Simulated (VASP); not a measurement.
A run of VASP 6.6.1 is set up as follows.

Contents of POSCAR:

```
GaAs
1.0
    0.0000000000      2.8750910496      2.8750910496
    2.8750910496      0.0000000000      2.8750910496
    2.8750910496      2.8750910496      0.0000000000
Ga As
1 1
Direct
    0.0000000000      0.0000000000      0.0000000000
    0.2500000000      0.2500000000      0.2500000000
```

The input INCAR.step1:

```
SYSTEM = GaAs
  PREC = Accurate
  ENCUT = 550
  ISMEAR = 0
  SIGMA = 0.1
  LREAL = .FALSE.
  LASPH = .TRUE.
  NELM = 120
  NBANDS = 16
  GGA = PE
  ALGO = Normal
  EDIFF = 1E-5
  LWAVE = .TRUE.
  LCHARG = .FALSE.
  GGA_COMPAT = .FALSE.
```

INCAR.step2

```
SYSTEM = GaAs
  PREC = Accurate
  ENCUT = 550
  EDIFF = 1E-6
  ISMEAR = 0
  SIGMA = 0.1
  LREAL = .FALSE.
  LASPH = .TRUE.
  NELM = 120
  ALGO = Normal
  ISIF = 2
  LWAVE = .FALSE.
  LCHARG = .FALSE.
  METAGGA = R2SCAN
  LMIXTAU = .TRUE.
  NBANDS = 16
  ISTART = 1
  GGA_COMPAT = .FALSE.
```

File KPOINTS:

```
regular mesh
0
G
  6 6 6
  0 0 0
```

Potentials or basis: VASP PAW PBE potentials, release 64 (Ga_d, As).

Command:

```console
$ cat potpaw_PBE.64/Ga_d/POTCAR potpaw_PBE.64/As/POTCAR > POTCAR
$ cp INCAR.step1 INCAR
$ mpirun -np 1 vasp_std > vasp.out
$ cp INCAR.step2 INCAR
$ mpirun -np 1 vasp_std > vasp.out
```

Task: What does it give for the band gap on the k mesh?

Result: 0.59 eV.

Task: What does it give for the pressure?

Result: -2.8 GPa.

Caveat: semilocal functionals underestimate gaps, and a narrow one can read as zero; the PAW data sets were made with another functional, which shifts forces and pressure a little.

Timing: the r2SCAN single point behind this (2 atoms in its input) took 44 s (wall time) on one MPI rank of AMD EPYC 7R13 (Zen 3). The host was shared, so the time is rough.
